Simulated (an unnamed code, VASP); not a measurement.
# Si in VASP and in the unnamed code

POSCAR

```
Si
1.0
    3.8313174605      0.0000000000      0.0000000000
   -1.9156587303      2.9447411976      0.0000000000
    0.0000000000      0.0000000000      6.3326220002
Si
4
Direct
    0.3333333333      0.6666666667      0.0630095000
    0.6666666667      0.3333333333      0.5630095000
    0.3333333333      0.6666666667      0.4369905000
    0.6666666667      0.3333333333      0.9369905000
```

The input INCAR.step1:

```
  ALGO = Normal
  EDIFF = 1E-4
  ENCUT = 520
  GGA = PE
  ISMEAR = 0
  LASPH = True
  LCHARG = False
  LREAL = False
  LWAVE = True
  NBANDS = 16
  NELM = 80
  PREC = Accurate
  SIGMA = 0.05
```

The input INCAR.step2:

```
  ALGO = Normal
  EDIFF = 1E-6
  ENCUT = 520
  ISIF = 2
  ISMEAR = 0
  ISTART = 1
  LASPH = True
  LCHARG = True
  LELF = True
  LMIXTAU = True
  LREAL = False
  LVHAR = True
  LWAVE = False
  METAGGA = R2SCAN
  NBANDS = 16
  NELM = 80
  PREC = Accurate
  SIGMA = 0.05
```

KPOINTS

```
k-points
0
Gamma
  12 12 6
```

Input for the unnamed code:

```yaml
crystal:
  lattice:
    - [3.8313174605, 0.0, 0.0]
    - [-1.9156587303, 2.9447411976, 0.0]
    - [0.0, 0.0, 6.3326220002]
  atoms:
    - { symbol: Si, position: [0.3333333333, 0.6666666667, 0.0630095] }
    - { symbol: Si, position: [0.6666666667, 0.3333333333, 0.5630095] }
    - { symbol: Si, position: [0.3333333333, 0.6666666667, 0.4369905] }
    - { symbol: Si, position: [0.6666666667, 0.3333333333, 0.9369905] }
basis:
  ecutwfc: 500
kpoints:
  mp_grid: { grid: [12, 12, 6] }
hamiltonian:
  xc: r2scan
scf:
  occupations: { method: gaussian, width: 0.05 }
output:
  forces: true
  stress: true
  eigenvalues: true
  write_density: true
  write_potential: true
  elf: true
  volumetric_format: npy
```

Change from the starting cell: strain -0.1125 x Voigt [0, 1, 0, 0, 0, 0], atoms carried along.

Alike in both runs: task single point; functional r2SCAN; k mesh 12 × 12 × 6; occupations gaussian, width 0.05 eV; no spin polarisation.

|  | VASP | unnamed code |
| --- | --- | --- |
| version | VASP 6.6.1 | unnamed code |
| potentials or method | VASP PAW PBE potentials, release 64 (Si) | scalar-relativistic, plane waves, PAW |
| plane-wave cutoff (eV) | 520 | 500 |
| valence electrons in the cell | 16 | 16 |

|  | VASP | unnamed code | unnamed code less VASP |
| --- | --- | --- | --- |
| gap on the k mesh at the Fermi level (eV) | none | none | - |
| pressure (GPa) | 16.3 | 16.6 | +0.28 |
| traceless stress, the component that is largest in VASP (GPa) | 21.68 | 21.61 | -0.067 |
| rms of the force components (eV/Å) | 1.322 | 1.333 | +0.0106 |

VASP's potentials were made for PBE, not for r2SCAN. Atom by atom the forces differ by 0.011 eV/Å (rms over components). A gap of «none» marks a metal or a gap that the smearing closes.

Time and hardware:

- unnamed code: 18 s of wall time on 1 thread of an Intel Xeon at 2.7 GHz, started by `dft run input.yaml --threads 1 --pin off --max-ram 2560MiB --backend cpu --events-out ev --progress --plain --runs-dir out`.

Each time is that of a single run on a host shared with other jobs, which can slow it. A run may also have computed things that aren't shown. The unnamed code was a development build.
